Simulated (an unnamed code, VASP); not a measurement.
**One calculation of HC6, two programs**

Contents of INCAR:

```
SYSTEM = HC6
  PREC = Accurate
  ENCUT = 520
  EDIFF = 1E-6
  ISMEAR = 0
  SIGMA = 0.1
  LREAL = .FALSE.
  LASPH = .TRUE.
  NELM = 80
  ALGO = Normal
  ISIF = 2
  LWAVE = .FALSE.
  LCHARG = .TRUE.
  LDIPOL = .TRUE.
  IDIPOL = 3
  DIPOL = 0.5 0.5 0.299
  LELF = .TRUE.
  LVHAR = .TRUE.
  LVACPOTAV = .TRUE.
  NBANDS = 38
```

Contents of KPOINTS:

```
regular mesh
0
G
  6 3 1
  0 0 0
```

Contents of POSCAR:

```
HC6
1.0
    4.8895256614      0.0000000000      0.0000000000
   -1.2223814153      8.7849592876      0.0000000000
    0.0000000000      0.0000000000     22.7474729025
C H
12 2
Direct
    0.0193612757      0.0774451030      0.1758437088
    0.5193612758      0.0774451030      0.1758437088
    0.2742015947      0.0968063788      0.2059542860
    0.7742015947      0.0968063788      0.2059542860
    0.2838822326      0.1355289303      0.2661754406
    0.7838822326      0.1355289303      0.2661754406
    0.0386279421      0.1545151615      0.2955067254
    0.5386279421      0.1545151615      0.2955067254
    0.0488684834      0.1954807970      0.3583587359
    0.5488684834      0.1954807970      0.3583587359
    0.3031723044      0.2126952264      0.3845470194
    0.8031723044      0.2126952264      0.3845470194
    0.0488684834      0.0912483108      0.4043294366
    0.0488684834      0.2997132832      0.4043294366
```

Input for the unnamed code:

```yaml
crystal:
  lattice:
    - [4.8895256614, 0.0, 0.0]
    - [-1.2223814153, 8.7849592876, 0.0]
    - [0.0, 0.0, 22.7474729025]
  atoms:
    - { symbol: C, position: [0.0193612757, 0.077445103, 0.1758437088] }
    - { symbol: C, position: [0.5193612758, 0.077445103, 0.1758437088] }
    - { symbol: C, position: [0.2742015947, 0.0968063788, 0.205954286] }
    - { symbol: C, position: [0.7742015947, 0.0968063788, 0.205954286] }
    - { symbol: C, position: [0.2838822326, 0.1355289303, 0.2661754406] }
    - { symbol: C, position: [0.7838822326, 0.1355289303, 0.2661754406] }
    - { symbol: C, position: [0.0386279421, 0.1545151615, 0.2955067254] }
    - { symbol: C, position: [0.5386279421, 0.1545151615, 0.2955067254] }
    - { symbol: C, position: [0.0488684834, 0.195480797, 0.3583587359] }
    - { symbol: C, position: [0.5488684834, 0.195480797, 0.3583587359] }
    - { symbol: C, position: [0.3031723044, 0.2126952264, 0.3845470194] }
    - { symbol: C, position: [0.8031723044, 0.2126952264, 0.3845470194] }
    - { symbol: H, position: [0.0488684834, 0.0912483108, 0.4043294366] }
    - { symbol: H, position: [0.0488684834, 0.2997132832, 0.4043294366] }
basis:
  ecutwfc: 420
kpoints:
  mp_grid: { grid: [6, 3, 1] }
hamiltonian:
  xc: lda
scf:
  occupations: { method: gaussian, width: 0.1 }
output:
  forces: true
  eigenvalues: true
efield:
  axis: 3
  dipole_correction: true
  ramp_width: 0.04
```

Alike in both runs: task single point; functional LDA; k mesh 6 × 3 × 1; occupations gaussian, width 0.1 eV; no spin polarisation.

```csv
,VASP,unnamed code
version,VASP 6.6.1,unnamed code
potentials or method,"VASP PAW LDA potentials, release 64 (C, H)","scalar-relativistic, plane waves, PAW"
plane-wave cutoff (eV),520,420
valence electrons in the cell,50,50
```

|  | VASP | unnamed code | unnamed code less VASP |
| --- | --- | --- | --- |
| gap on the k mesh at the Fermi level (eV) | none | none | - |
| rms of the force components (eV/Å) | 1.771 | 1.776 | +0.0043 |
| work function, face that differs most (eV) | 5.72 | 5.71 | -0.005 |

LDA's correlation is that of Perdew and Zunger in VASP and of Perdew and Wang (1992) in the unnamed code. Atom by atom the forces differ by 0.021 eV/Å (rms over components). A gap of «none» marks a metal or a gap that the smearing closes.

Time and hardware:

|  | unnamed code | VASP |
| --- | --- | --- |
| wall time | 34 s | not given |
| run on | 1 thread | 1 core |
| processor | Arm Neoverse V2 | Intel Xeon 8259CL |
| launch command | `dft run input.yaml --threads 1 --pin off --max-ram 3072MiB --backend cpu --events-out ev --progress --plain --runs-dir out` | `mpirun -np 1 vasp_std > vasp.out` |

Each time is that of a single run on a shared host, so it is rough. A run may also have computed things that aren't shown. The unnamed code was a development build.
